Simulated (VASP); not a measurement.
# BaTe (Fm-3m) in VASP: single point with PBEsol

Aim: the single point of BaTe with PBEsol.

Program: VASP 6.6.1. These are calculated values, not measurements. Logs are shortened: lines on timing, memory, paths and dates and some standing lists are left out, and cuts for length are marked.

## 1. The cell of the first run

It takes space group Fm-3m (No. 225, cubic). The conventional cell has a = 7.211 Å, b = 7.211 Å, c = 7.211 Å, α = 90.00°, β = 90.00°, γ = 90.00°. Within 4.7 Å of Ba (site symmetry m-3m) lie 6 Te at 3.61 Å. Te (site symmetry m-3m) has 6 Ba at 3.61 Å within 4.7 Å.

## 2. Single point, PBEsol

Input file INCAR:

```
SYSTEM = BaTe
  PREC = Accurate
  ENCUT = 500
  EDIFF = 1E-6
  ISMEAR = 0
  SIGMA = 0.1
  LREAL = .FALSE.
  LASPH = .TRUE.
  NELM = 120
  ALGO = Normal
  ISIF = 2
  LWAVE = .FALSE.
  LCHARG = .FALSE.
  GGA = PS
  NBANDS = 15
  GGA_COMPAT = .FALSE.
```

Input file KPOINTS:

```
regular mesh
0
G
  4 4 4
  0 0 0
```

Input file POSCAR:

```
BaTe
1.0
    0.0000000000      3.6056210077      3.6056210077
    3.6056210077      0.0000000000      3.6056210077
    3.6056210077      3.6056210077      0.0000000000
Ba Te
1 1
Direct
    0.0000000000      0.0000000000      0.0000000000
    0.5000000000      0.5000000000      0.5000000000
```

Potentials or basis: VASP PAW PBE potentials, release 64 (Ba_sv, Te).

Launch:

```bash
cat potpaw_PBE.64/Ba_sv/POTCAR potpaw_PBE.64/Te/POTCAR > POTCAR
mpirun -np 1 vasp_std > vasp.out
```

OUTCAR:

```text
SYSTEM = BaTe
   PREC = Accurate
   ENCUT = 500
   EDIFF = 1E-6
   ISMEAR = 0
   LREAL = .FALSE.
   LASPH = .TRUE.
   NELM = 120
   ISIF = 2
   GGA = PS

 ion  position               nearest neighbor table
   1  0.000  0.000  0.000-   2 3.61   2 3.61   2 3.61   2 3.61   2 3.61   2 3.61
   2  0.500  0.500  0.500-   1 3.61   1 3.61   1 3.61   1 3.61   1 3.61   1 3.61

  LATTYP: Found a face centered cubic cell.
 ALAT       =     7.2112420154

  Lattice vectors:

 A1 = (   0.0000000000,   3.6056210077,   3.6056210077)
 A2 = (   3.6056210077,   0.0000000000,   3.6056210077)
 A3 = (   3.6056210077,   3.6056210077,   0.0000000000)

Analysis of symmetry for initial positions (statically):
=====================================================================
 Subroutine PRICEL returns:
 Original cell was already a primitive cell.

 Routine SETGRP: Setting up the symmetry group for a
 face centered cubic supercell.

 Subroutine GETGRP returns: Found 48 space group operations
 (whereof 48 operations were pure point group operations)
 out of a pool of 48 trial point group operations.

The static configuration has the point symmetry O_h .

Analysis of symmetry for dynamics (positions and initial velocities):
=====================================================================
 Subroutine PRICEL returns:
 Original cell was already a primitive cell.

 Routine SETGRP: Setting up the symmetry group for a
 face centered cubic supercell.

 Subroutine GETGRP returns: Found 48 space group operations
 (whereof 48 operations were pure point group operations)
 out of a pool of 48 trial point group operations.

The dynamic configuration has the point symmetry O_h .

 Subroutine INISYM returns: Found 48 space group operations
 (whereof 48 operations are pure point group operations),
 and found     1 'primitive' translations

----------------------------------------------------------------------------------------

                                     Primitive cell

  volume of cell :      93.7498

  direct lattice vectors                    reciprocal lattice vectors
     0.000000000  3.605621008  3.605621008    -0.138672367  0.138672367  0.138672367
     3.605621008  0.000000000  3.605621008     0.138672367 -0.138672367  0.138672367
     3.605621008  3.605621008  0.000000000     0.138672367  0.138672367 -0.138672367

  length of vectors
     5.099118130  5.099118130  5.099118130     0.240187585  0.240187585  0.240187585

  position of ions in fractional coordinates (direct lattice)
     0.000000000  0.000000000  0.000000000
     0.500000000  0.500000000  0.500000000

  ion indices of the primitive-cell ions
   primitive index   ion index
                 1           1
                 2           2

----------------------------------------------------------------------------------------

 KPOINTS: regular mesh

Automatic generation of k-mesh.
 Grid dimensions read from file:
 generate k-points for:    4    4    4

 Generating k-lattice:

  Cartesian coordinates                     Fractional coordinates (reciprocal lattice)
    -0.034668092  0.034668092  0.034668092     0.250000000  0.000000000  0.000000000
     0.034668092 -0.034668092  0.034668092     0.000000000  0.250000000  0.000000000
     0.034668092  0.034668092 -0.034668092     0.000000000  0.000000000  0.250000000

  Length of vectors
     0.060046896  0.060046896  0.060046896

  Shift w.r.t. Gamma in fractional coordinates (k-lattice)
     0.000000000  0.000000000  0.000000000

 Subroutine IBZKPT returns following result:
 ===========================================

 Found      8 irreducible k-points:

 Following reciprocal coordinates:
            Coordinates               Weight
  0.000000  0.000000  0.000000      1.000000
  0.250000  0.000000  0.000000      8.000000
  0.500000  0.000000  0.000000      4.000000
  0.250000  0.250000  0.000000      6.000000
  0.500000  0.250000  0.000000     24.000000
 -0.250000  0.250000  0.000000     12.000000
  0.500000  0.500000  0.000000      3.000000
 -0.250000  0.500000  0.250000      6.000000
   k-points           NKPTS =      8   k-points in BZ     NKDIM =      8   number of bands    NBANDS=     15
   number of dos      NEDOS =    301   number of ions     NIONS =      2
   total plane-waves  NPLWV =  64000
   dimension x,y,z NGX =    40 NGY =   40 NGZ =   40
   dimension x,y,z NGXF=    80 NGYF=   80 NGZF=   80
   ions per type =               1   1
   NGX,Y,Z   is equivalent  to a cutoff of  13.04, 13.04, 13.04 a.u.
   NGXF,Y,Z  is equivalent  to a cutoff of  26.08, 26.08, 26.08 a.u.
 SYSTEM =  BaTe
   PREC   = accura    normal or accurate (medium, high low for compatibility)
   ISTART =      0    job   : 0-new  1-cont  2-samecut
   ICHARG =      2    charge: 1-file 2-atom 10-const
   ISPIN  =      1    spin polarized calculation?
   LNONCOLLINEAR =      F non collinear calculations
   LSORBIT =      F    spin-orbit coupling
   LASPH  =      T    aspherical Exc in radial PAW
   ENCUT  =  500.0 eV  36.75 Ry    6.06 a.u.   9.30  9.30  9.30*2*pi/ulx,y,z
   NELM   =    120;   NELMIN=  2; NELMDL= -5     # of ELM steps
   EDIFF  = 0.1E-05   stopping-criterion for ELM
   LREAL  =      F    real-space projection
   EDIFFG = 0.1E-04   stopping-criterion for IOM
   NSW    =      0    number of steps for IOM
   IBRION =     -1    ionic relax: 0-MD 1-quasi-New 2-CG
   NFREE  =      0    steps in history (QN), initial steepest desc. (CG)
   ISIF   =      2    stress and relaxation
   ISYM   =      2    0-nonsym 1-usesym 2-fastsym
   POTIM  = 0.5000    time-step for ionic-motion
   TEBEG  =    0.0;   TEEND  =   0.0 temperature during run
   PSTRESS=    0.0 pullay stress
   NELECT =      16.0000    total number of electrons
   NUPDOWN=      -1.0000    fix difference up-down
   EMIN   =  10.00;   EMAX   =-10.00  energy-range for DOS
   EFERMI =   0.00;   METHOD = LEGACY
   ISMEAR =     0;   SIGMA  =   0.10  broadening in eV -4-tet -1-fermi 0-gaus
   EFERMI_NEDOS =   21; number of points for ismear=-14 and -15
   IALGO  =     38    algorithm
   IMIX   =      4    mixing-type and parameters
     AMIX     =   0.40;   BMIX     =  1.00
     AMIX_MAG =   1.60;   BMIX_MAG =  1.00
  volume/ion in A,a.u.               =      46.87       316.33
  Fermi-wavevector in a.u.,A,eV,Ry     =   0.908081  1.716025 11.219524  0.824612
  Thomas-Fermi vector in A             =   2.031965
   LORBIT       =      0    0 simple, 1 ext, 2 COOP (PROOUT), +10 PAW based schemes
   GGA     = PS    functional components
   LHFCALC =     F    Hartree Fock is set to
   AEXX    =    0.0000 exact exchange contribution
   IVDW    =     0    specifies the selected vdW correction
   LEPSILON=     F    determine dielectric tensor
   LRPA    =     F    only Hartree local field effects (RPA)
 non-spin polarized calculation
 Gauss-broadening in eV      SIGMA  =   0.10
  energy-cutoff  :      500.00
  volume of cell :       93.75
 maximum number of plane-waves:      2421
 NGX is ok and might be reduce to    40
   NGX = 19   NGY = 19   NGZ = 19

 number of electron      16.0000000 magnetization

 Free energy of the ion-electron system (eV)
  ---------------------------------------------------
  ext. energy  EPLUGINS =         0.00000000
  ---------------------------------------------------
  free energy    TOTEN  =        -9.10283816 eV

  energy without entropy =       -9.10283816  energy(sigma->0) =       -9.10283816

 E-fermi :   2.0942     XC(G=0):  -8.0559

 val. band max:        1.6303697155   @ k =   0.0000   0.0000   0.0000
 cond. band min:       3.2339518261   @ k =   0.5000   0.5000   0.0000
 fundamental gap:      1.6035821106
 Fermi energy:         2.0941886206

 k-point     1 :       0.0000    0.0000    0.0000
  band No.  band energies     occupation
      1     -25.6056      2.00000
      2     -10.7180      2.00000
      3     -10.7180      2.00000
      4     -10.7180      2.00000
      5      -7.7611      2.00000
      6       1.6304      2.00000
      7       1.6304      2.00000
      8       1.6304      2.00000
      9       4.0540      0.00000
     10       4.5315      0.00000
     11       4.5315      0.00000
     12       4.5315      0.00000
     13       5.0851      0.00000
     14       5.0851      0.00000
     15       8.4382      0.00000

 k-point     2 :       0.2500    0.0000    0.0000
  band No.  band energies     occupation
      1     -25.6016      2.00000
      2     -10.8655      2.00000
      3     -10.7229      2.00000
      4     -10.7229      2.00000
      5      -7.4936      2.00000
      6       0.3636      2.00000
      7       1.0561      2.00000
      8       1.0561      2.00000
      9       4.6221      0.00000
     10       5.1797      0.00000
     11       5.1797      0.00000
     12       5.9427      0.00000
     13       6.4304      0.00000
     14       6.4304      0.00000
     15       9.4620      0.00000

 k-point     3 :       0.5000    0.0000    0.0000
  band No.  band energies     occupation
      1     -25.5975      2.00000
      2     -10.9959      2.00000
      3     -10.7278      2.00000
      4     -10.7278      2.00000
      5      -7.2321      2.00000
      6      -0.4179      2.00000
      7       0.6550      2.00000
      8       0.6550      2.00000
      9       5.5686      0.00000
     10       6.1104      0.00000
     11       6.2790      0.00000
     12       6.2790      0.00000
     13       8.2889      0.00000
     14       8.2889      0.00000
     15       8.5183      0.00000

 k-point     4 :       0.2500    0.2500    0.0000
  band No.  band energies     occupation
      1     -25.6002      2.00000
      2     -10.8331      2.00000
      3     -10.7473      2.00000
      4     -10.7473      2.00000
      5      -7.5324      2.00000
      6       0.2497      2.00000
      7       1.3397      2.00000
      8       1.3397      2.00000
      9       3.7496      0.00000
     10       4.9954      0.00000
     11       5.4393      0.00000
     12       5.9897      0.00000
     13       5.9897      0.00000
     14       8.2312      0.00000
     15       9.4602      0.00000

 k-point     5 :       0.5000    0.2500    0.0000
  band No.  band energies     occupation
      1     -25.5962      2.00000
      2     -10.9081      2.00000
      3     -10.7789      2.00000
      4     -10.7525      2.00000
      5      -7.4038      2.00000
      6       0.1375      2.00000
      7       0.7110      2.00000
      8       0.9277      2.00000
      9       4.2766      0.00000
     10       6.2844      0.00000
     11       6.5827      0.00000
     12       6.6468      0.00000
     13       6.7888      0.00000
     14       7.4158      0.00000
     15       8.5524      0.00000

 k-point     6 :      -0.2500    0.2500    0.0000
  band No.  band energies     occupation
      1     -25.5975      2.00000
      2     -10.9130      2.00000
      3     -10.7839      2.00000
      4     -10.7282      2.00000
      5      -7.3581      2.00000
      6      -0.0512      2.00000
      7       0.7143      2.00000
      8       0.9018      2.00000
      9       5.2920      0.00000
     10       5.5786      0.00000
     11       5.5991      0.00000
     12       6.1335      0.00000
     13       7.0893      0.00000
     14       8.4967      0.00000
     15       9.3453      0.00000

 k-point     7 :       0.5000    0.5000    0.0000
  band No.  band energies     occupation
      1     -25.5949      2.00000
      2     -10.8642      2.00000
      3     -10.7769      2.00000
      4     -10.7769      2.00000
      5      -7.5787      2.00000
      6       0.5136      2.00000
      7       1.2467      2.00000
      8       1.2467      2.00000
      9       3.2340      0.00000
     10       5.7856      0.00000
     11       5.8852      0.00000
     12       6.7920      0.00000
     13       7.0371      0.00000
     14       7.0371      0.00000
     15       8.9174      0.00000

 k-point     8 :      -0.2500    0.5000    0.2500
  band No.  band energies     occupation
      1     -25.5949      2.00000
      2     -10.8206      2.00000
      3     -10.8206      2.00000
      4     -10.8157      2.00000
      5      -7.4444      2.00000
      6       0.4829      2.00000
      7       0.7201      2.00000
      8       0.7201      2.00000
      9       5.0378      0.00000
     10       5.0378      0.00000
     11       6.1269      0.00000
     12       6.3804      0.00000
     13       7.0465      0.00000
     14       9.0324      0.00000
     15       9.2361      0.00000

------------------------ aborting loop because EDIFF is reached ----------------------------------------

  FORCE on cell =-STRESS in cart. coord.  units (eV):
  Direction    XX          YY          ZZ          XY          YZ          ZX
  --------------------------------------------------------------------------------------
  -------------------------------------------------------------------------------------
  Total       -1.4917298     -1.4917298     -1.4917298      0.0000000      0.0000000     -0.0000000
  in kB      -25.4935625    -25.4935625    -25.4935625      0.0000000      0.0000000     -0.0000000
  external PRESSURE =     -25.4935625 kB  Pullay stress =       0.0000000 kB

 VOLUME and BASIS-vectors are now :
 -----------------------------------------------------------------------------
  energy-cutoff  :      500.00
  volume of cell :       93.75
      direct lattice vectors                 reciprocal lattice vectors
     0.000000000  3.605621008  3.605621008    -0.138672367  0.138672367  0.138672367
     3.605621008  0.000000000  3.605621008     0.138672367 -0.138672367  0.138672367
     3.605621008  3.605621008  0.000000000     0.138672367  0.138672367 -0.138672367

 POSITION                                       TOTAL-FORCE (eV/Angst)
 -----------------------------------------------------------------------------------
      0.00000      0.00000      0.00000        -0.000000      0.000000      0.000000
      3.60562      3.60562      3.60562         0.000000     -0.000000      0.000000
 -----------------------------------------------------------------------------------
    total drift:                                0.000000     -0.000000     -0.000000

  FREE ENERGIE OF THE ION-ELECTRON SYSTEM (eV)
  ---------------------------------------------------
  free  energy   TOTEN  =        -9.1028381622 eV

  energy  without entropy=       -9.1028381622  energy(sigma->0) =       -9.10283816
```

Wall time 16 s (1 thread of Intel Xeon Platinum 8259CL at 2.50GHz (Skylake/Cascade Lake), shared host); peak memory 0.22 GiB.

What came out:

```
Free energy            : -9.1028 eV
Pressure               : -2.5 GPa
Band gap on the k mesh : 1.60 eV, indirect (least direct gap 1.99 eV)
```

Levels at points of the mesh, in eV from the valence-band top:
```tsv
k point	band 4	band 5	band 6	band 7	band 8	band 9	band 10	band 11	band 12	band 13
(0.00, 0.00, 0.00)	-12.35	-9.39	0.00	0.00	0.00	2.42	2.90	2.90	2.90	3.45
(0.50, 0.00, 0.00)	-12.36	-8.86	-2.05	-0.98	-0.98	3.94	4.48	4.65	4.65	6.66
(0.50, 0.50, 0.00)	-12.41	-9.21	-1.12	-0.38	-0.38	1.60	4.16	4.25	5.16	5.41
```

Caveat: the PAW data sets were made with another functional, which shifts forces and pressure a little; spin-orbit coupling is left out, which moves the levels of the heavy elements.
